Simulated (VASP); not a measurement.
# InGa2N3 (Cmmm) in VASP: relaxation of cell and atoms with PBEsol

Aim: the relaxation of cell and atoms of InGa2N3 with PBEsol.

Everything below comes from runs of VASP 6.6.1. Logs are shortened: lines on timing, memory, paths and dates and some standing lists are left out, and cuts for length are marked.

## 1. The cell of the first run

It takes space group Cmmm (No. 65, orthorhombic). Conventional cell: a = 4.926 Å, b = 8.272 Å, c = 3.822 Å, α = 90.00°, β = 90.00°, γ = 90.00°. Within 3.9 Å of In (site symmetry mmm) lie 10 N at 2.80 to 3.12 Å and 8 Ga at 3.07 Å and 2 In at 3.82 Å. Within 3.2 Å of Ga (site symmetry 2/m) lie 6 N at 2.39 to 2.41 Å and 2 Ga at 2.46 Å and 4 In at 3.07 Å. N (site symmetry m2m) has 5 N at 2.33 to 2.87 Å and 4 Ga at 2.39 Å and 3 In at 2.80 Å within 3.1 Å. Within 3.2 Å of N (site symmetry mmm) lie 4 N at 2.33 Å and 4 Ga at 2.41 Å and 4 In at 3.12 Å.

## 2. Relaxation of cell and atoms, PBEsol

File INCAR:

```
PREC = Accurate
ENCUT = 600
EDIFF = 1E-6
ISMEAR = -1
SIGMA = 0.03
LREAL = F
LASPH = T
NELM = 80
ALGO = Normal
ISIF = 3
LWAVE = F
LCHARG = F
GGA = PS
IBRION = 2
NSW = 100
EDIFFG = -0.01
```

File KPOINTS:

```
regular mesh
0
Gamma
  6 6 6
```

File POSCAR:

```
InGa2N3
1.0
    2.4629171500     -4.1362432100      0.0000000000
    2.4629171500      4.1362432100      0.0000000000
    0.0000000000      0.0000000000      3.8216318900
In Ga N
1 2 3
Direct
    0.0000000000      0.0000000000      0.0000000000
    0.5000000000      0.0000000000      0.5000000000
    0.0000000000      0.5000000000      0.5000000000
    0.6610917000      0.3389083000      0.0000000000
    0.3389083000      0.6610917000      0.0000000000
    0.5000000000      0.5000000000      0.5000000000
```

Potentials or basis: VASP PAW PBE potentials, release 64 (In_d, Ga_d, N).

The run is started by

```
$ cat potpaw_PBE.64/In_d/POTCAR potpaw_PBE.64/Ga_d/POTCAR potpaw_PBE.64/N/POTCAR > POTCAR
$ mpirun -np 1 vasp_std > vasp.out
```

OUTCAR:

```text
PREC = Accurate
   ENCUT = 600
   EDIFF = 1E-6
   ISMEAR = -1
   LREAL = F
   LASPH = T
   NELM = 80
   ISIF = 3
   GGA = PS
   IBRION = 2
   NSW = 100
   EDIFFG = -0.01

 ion  position               nearest neighbor table
   1  0.000  0.000  0.000-   4 2.80   5 2.80   4 2.80   5 2.80   4 2.80   5 2.80   2 3.07   3 3.07
                             3 3.07   2 3.07   3 3.07   2 3.07   3 3.07   2 3.07
   2  0.500  0.000  0.500-   3 2.46   3 2.46   1 3.07   1 3.07   1 3.07   1 3.07
   3  0.000  0.500  0.500-   2 2.46   2 2.46   1 3.07   1 3.07   1 3.07   1 3.07
   4  0.661  0.339  0.000-   1 2.80   1 2.80   1 2.80
   5  0.339  0.661  0.000-   1 2.80   1 2.80   1 2.80
   6  0.500  0.500  0.500-

  LATTYP: Found a base centered orthorhombic cell.
 ALAT       =     4.9258343000
 B/A-ratio  =     1.6794081807
 C/A-ratio  =     0.7758344388

  Lattice vectors:

 A1 = (   2.4629171500,  -4.1362432100,   0.0000000000)
 A2 = (   2.4629171500,   4.1362432100,   0.0000000000)
 A3 = (   0.0000000000,   0.0000000000,   3.8216318900)

Analysis of symmetry for initial positions (statically):
=====================================================================
 Subroutine PRICEL returns:
 Original cell was already a primitive cell.

 Routine SETGRP: Setting up the symmetry group for a
 base centered orthorhombic supercell.

 Subroutine GETGRP returns: Found  8 space group operations
 (whereof  8 operations were pure point group operations)
 out of a pool of  8 trial point group operations.

The static configuration has the point symmetry D_2h.

Analysis of symmetry for dynamics (positions and initial velocities):
=====================================================================
 Subroutine PRICEL returns:
 Original cell was already a primitive cell.

 Routine SETGRP: Setting up the symmetry group for a
 base centered orthorhombic supercell.

 Subroutine GETGRP returns: Found  8 space group operations
 (whereof  8 operations were pure point group operations)
 out of a pool of  8 trial point group operations.

The dynamic configuration has the point symmetry D_2h.

 Subroutine INISYM returns: Found  8 space group operations
 (whereof  8 operations are pure point group operations),
 and found     1 'primitive' translations

----------------------------------------------------------------------------------------

                                     Primitive cell

  volume of cell :      77.8636

  direct lattice vectors                    reciprocal lattice vectors
     2.462917150 -4.136243210  0.000000000     0.203011295 -0.120882640  0.000000000
     2.462917150  4.136243210  0.000000000     0.203011295  0.120882640  0.000000000
     0.000000000  0.000000000  3.821631890     0.000000000  0.000000000  0.261668321

  length of vectors
     4.813986786  4.813986786  3.821631890     0.236275683  0.236275683  0.261668321

  position of ions in fractional coordinates (direct lattice)
     0.000000000  0.000000000  0.000000000
     0.500000000  0.000000000  0.500000000
     0.000000000  0.500000000  0.500000000
     0.661091700  0.338908300  0.000000000
     0.338908300  0.661091700  0.000000000
     0.500000000  0.500000000  0.500000000

  ion indices of the primitive-cell ions
   primitive index   ion index
                 1           1
                 2           2
                 3           3
                 4           4
                 5           5
                 6           6

----------------------------------------------------------------------------------------

 KPOINTS: regular mesh

Automatic generation of k-mesh.
 Grid dimensions read from file:
 generate k-points for:    6    6    6

 Generating k-lattice:

  Cartesian coordinates                     Fractional coordinates (reciprocal lattice)
     0.033835216 -0.020147107  0.000000000     0.166666667  0.000000000  0.000000000
     0.033835216  0.020147107  0.000000000     0.000000000  0.166666667  0.000000000
     0.000000000  0.000000000  0.043611387     0.000000000  0.000000000  0.166666667

  Length of vectors
     0.039379281  0.039379281  0.043611387

  Shift w.r.t. Gamma in fractional coordinates (k-lattice)
     0.000000000  0.000000000  0.000000000

 Subroutine IBZKPT returns following result:
 ===========================================

 Found     52 irreducible k-points:

 Following reciprocal coordinates:
            Coordinates               Weight
  0.000000  0.000000  0.000000      1.000000
  0.166667  0.000000  0.000000      4.000000
  0.333333  0.000000  0.000000      4.000000
  0.500000  0.000000  0.000000      2.000000
  0.166667  0.166667  0.000000      2.000000
  0.333333  0.166667  0.000000      4.000000
[... 16 lines left out ...]
  0.333333  0.333333  0.166667      4.000000
  0.500000  0.333333  0.166667      8.000000
 [... further k-points ...]
   k-points           NKPTS =     52   k-points in BZ     NKDIM =     52   number of bands    NBANDS=     32
   number of dos      NEDOS =    301   number of ions     NIONS =      6
   total plane-waves  NPLWV =  51200
   dimension x,y,z NGX =    40 NGY =   40 NGZ =   32
   dimension x,y,z NGXF=    80 NGYF=   80 NGZF=   64
   ions per type =               1   2   3
   NGX,Y,Z   is equivalent  to a cutoff of  13.81, 13.81, 13.92 a.u.
   NGXF,Y,Z  is equivalent  to a cutoff of  27.63, 27.63, 27.84 a.u.
 SYSTEM =  unknown system
   PREC   = accura    normal or accurate (medium, high low for compatibility)
   ISTART =      0    job   : 0-new  1-cont  2-samecut
   ICHARG =      2    charge: 1-file 2-atom 10-const
   ISPIN  =      1    spin polarized calculation?
   LNONCOLLINEAR =      F non collinear calculations
   LSORBIT =      F    spin-orbit coupling
   LASPH  =      T    aspherical Exc in radial PAW
   ENCUT  =  600.0 eV  44.10 Ry    6.64 a.u.   9.61  9.61  7.63*2*pi/ulx,y,z
   NELM   =     80;   NELMIN=  2; NELMDL= -5     # of ELM steps
   EDIFF  = 0.1E-05   stopping-criterion for ELM
   LREAL  =      F    real-space projection
   EDIFFG = -.1E-01   stopping-criterion for IOM
   NSW    =    100    number of steps for IOM
   IBRION =      2    ionic relax: 0-MD 1-quasi-New 2-CG
   NFREE  =      1    steps in history (QN), initial steepest desc. (CG)
   ISIF   =      3    stress and relaxation
   ISYM   =      2    0-nonsym 1-usesym 2-fastsym
   POTIM  = 0.5000    time-step for ionic-motion
   TEBEG  =    0.0;   TEEND  =   0.0 temperature during run
   PSTRESS=    0.0 pullay stress
   NELECT =      54.0000    total number of electrons
   NUPDOWN=      -1.0000    fix difference up-down
   EMIN   =  10.00;   EMAX   =-10.00  energy-range for DOS
   EFERMI =   0.00;   METHOD = LEGACY
   ISMEAR =    -1;   SIGMA  =   0.03  broadening in eV -4-tet -1-fermi 0-gaus
   EFERMI_NEDOS =   21; number of points for ismear=-14 and -15
   IALGO  =     38    algorithm
   IMIX   =      4    mixing-type and parameters
     AMIX     =   0.40;   BMIX     =  1.00
     AMIX_MAG =   1.60;   BMIX_MAG =  1.00
  volume/ion in A,a.u.               =      12.98        87.57
  Fermi-wavevector in a.u.,A,eV,Ry     =   1.449087  2.738378 28.570243  2.099854
  Thomas-Fermi vector in A             =   2.566854
   LORBIT       =      0    0 simple, 1 ext, 2 COOP (PROOUT), +10 PAW based schemes
   GGA     = PS    functional components
   LHFCALC =     F    Hartree Fock is set to
   AEXX    =    0.0000 exact exchange contribution
   IVDW    =     0    specifies the selected vdW correction
   LEPSILON=     F    determine dielectric tensor
   LRPA    =     F    only Hartree local field effects (RPA)
 conjugate gradient relaxation of ions
 non-spin polarized calculation
  energy-cutoff  :      600.00
  volume of cell :       77.86
 maximum number of plane-waves:      2619
 NGX is ok and might be reduce to    40

--------------------------------------- Ionic step        1  -------------------------------------------

 number of electron      54.0000014 magnetization

 Free energy of the ion-electron system (eV)
  ---------------------------------------------------
  ext. energy  EPLUGINS =         0.00000000
  ---------------------------------------------------
  free energy    TOTEN  =       -26.36471645 eV

  energy without entropy =      -26.35475347  energy(sigma->0) =      -26.35973496

------------------------ aborting loop because EDIFF is reached ----------------------------------------

  FORCE on cell =-STRESS in cart. coord.  units (eV):
  Direction    XX          YY          ZZ          XY          YZ          ZX
  --------------------------------------------------------------------------------------
  -------------------------------------------------------------------------------------
  Total       -0.4479956     -4.4235475     -6.7528050      0.0000000      0.0000000      0.0000000
  in kB       -9.2182747    -91.0220398   -138.9504879      0.0000000      0.0000000      0.0000000
  external PRESSURE =     -79.7302674 kB  Pullay stress =       0.0000000 kB
[... 101 lines left out ...]
  FREE ENERGIE OF THE ION-ELECTRON SYSTEM (eV)
  ---------------------------------------------------
  free  energy   TOTEN  =       -26.7253926983 eV

  energy  without entropy=      -26.7147630204  energy(sigma->0) =      -26.72007786

[... ionic steps 4 to 38 ...]

--------------------------------------- Ionic step       39  -------------------------------------------

 number of electron      53.9999966 magnetization

------------------------ aborting loop because EDIFF is reached ----------------------------------------

  FORCE on cell =-STRESS in cart. coord.  units (eV):
  Direction    XX          YY          ZZ          XY          YZ          ZX
  --------------------------------------------------------------------------------------
  -------------------------------------------------------------------------------------
  Total       -0.3490344     -0.1602576     -0.1803667      0.0000000      0.0000000      0.0000000
  in kB       -7.1109200     -3.2649480     -3.6746331      0.0000000      0.0000000      0.0000000
  external PRESSURE =      -4.6835004 kB  Pullay stress =       0.0000000 kB
[... 65 lines left out ...]
  energy  without entropy=      -30.7174978407  energy(sigma->0) =      -30.72218330

--------------------------------------- Ionic step       41  -------------------------------------------

 number of electron      53.9999966 magnetization

 Free energy of the ion-electron system (eV)
  ---------------------------------------------------
  ext. energy  EPLUGINS =         0.00000000
  ---------------------------------------------------
  free energy    TOTEN  =       -30.72687559 eV

  energy without entropy =      -30.71750669  energy(sigma->0) =      -30.72219114

 E-fermi :   6.7957     XC(G=0): -11.5758

 val. band max:        6.7923348576   @ k =   0.5000   0.1667   0.1667
 cond. band min:       6.7993473609   @ k =   0.3333   0.3333   0.1667
 fundamental gap:      0.0070125033
 Fermi energy:         6.7956734292

 k-point     1 :       0.0000    0.0000    0.0000
  band No.  band energies     occupation
      1     -11.8325      2.00000
      2      -9.0992      2.00000
      3      -9.0542      2.00000
      4      -9.0351      2.00000
      5      -8.9593      2.00000
      6      -8.9282      2.00000
[... 829 lines left out ...]
     31      10.7565      0.00000
     32      11.2255      0.00000

 [... further k-points ...]
[... 5 lines left out ...]
  --------------------------------------------------------------------------------------
  -------------------------------------------------------------------------------------
  Total       -0.0028330     -0.0505363      0.0504678      0.0000000      0.0000000      0.0000000
  in kB       -0.0579998     -1.0346365      1.0332351      0.0000000      0.0000000      0.0000000
  external PRESSURE =      -0.0198004 kB  Pullay stress =       0.0000000 kB
[... 21 lines left out ...]
  FREE ENERGIE OF THE ION-ELECTRON SYSTEM (eV)
  ---------------------------------------------------
  free  energy   TOTEN  =       -30.7268755880 eV

  energy  without entropy=      -30.7175066857  energy(sigma->0) =      -30.72219114

 reached required accuracy - stopping structural energy minimisation
```

Wall time 42 min (1 thread of Intel Xeon 6975P-C (Granite Rapids), shared host); peak memory 0.33 GiB.

Results:

```yaml
Free_energy: -30.7269 eV
Relaxed_volume: 13.04 Å³/atom
Relaxed_cell: a = 5.802 Å, b = 5.802 Å, c = 2.917 Å, α = 90.00°, β = 90.00°, γ = 127.16°
Space_group_after_relaxing_to_0.1_Å: Cmmm (No. 65)
Energy_gained_by_relaxing: 727.0 meV/atom
Ionic_steps: 41
Pressure_after_relaxing: 0.0 GPa
Band_gap_on_the_k_mesh: zero (bands 27 and 28 overlap by 2.21 eV)
```

The path:
| step | energy change (eV) | largest force (eV/Å) | pressure (GPa) | volume (Å³) |
| --- | --- | --- | --- | --- |
| 1 | 0.0000 | 0.0032 | -7.97 | 77.86 |
| 3 | -0.3607 | 0.3935 | 4.31 | 69.56 |
| 5 | -0.8359 | 1.3652 | 20.66 | 64.97 |
| 7 | -1.1194 | 1.4360 | 13.01 | 67.38 |
| 9 | -1.3413 | 0.9231 | 6.80 | 70.25 |
| 11 | -1.6141 | 0.9296 | 0.76 | 72.99 |
| 13 | -1.6954 | 0.9013 | -3.45 | 75.42 |
| 15 | -1.9829 | 0.7371 | 1.00 | 72.98 |
| 17 | -2.0176 | 0.7012 | 2.98 | 72.16 |
| 19 | -2.5437 | 1.2728 | 0.60 | 76.50 |
| 21 | -2.7913 | 1.3997 | 1.90 | 78.75 |
| 23 | -3.2113 | 1.2541 | -4.12 | 84.65 |
| 25 | -3.3289 | 1.0592 | -6.80 | 87.04 |
| 27 | -4.0446 | 0.0040 | -7.16 | 85.00 |
| 29 | -4.0592 | 0.2883 | -7.06 | 84.74 |
| 31 | -4.2908 | 0.0988 | 1.69 | 78.38 |
| 33 | -4.3489 | 0.0117 | -0.76 | 78.92 |
| 35 | -4.3562 | 0.1519 | 0.32 | 78.23 |
| 37 | -4.3601 | 0.1076 | -0.33 | 78.49 |
| 39 | -4.3608 | 0.0826 | -0.47 | 78.64 |
| 41 | -4.3622 | 0.0018 | 0.00 | 78.26 |

Final structure:
```xyz
6
Lattice="2.5815 -5.1962 0.0000 2.5815 5.1962 0.0000 0.0000 0.0000 2.9170" Properties=species:S:1:pos:R:3 pbc="T T T"
In    0.0000    0.0000    0.0000
Ga    1.2908   -2.5981    1.4585
Ga    1.2908    2.5981    1.4585
N     2.5815   -3.0796    0.0000
N     2.5815    3.0796    0.0000
N     2.5815    0.0000    1.4585
```

Caveat: a cell axis changed by over 15 % at a fixed basis, so the end point is rough; the PAW data sets were made with another functional, which shifts forces and pressure a little; spin-orbit coupling is left out, which moves the levels of the heavy elements.
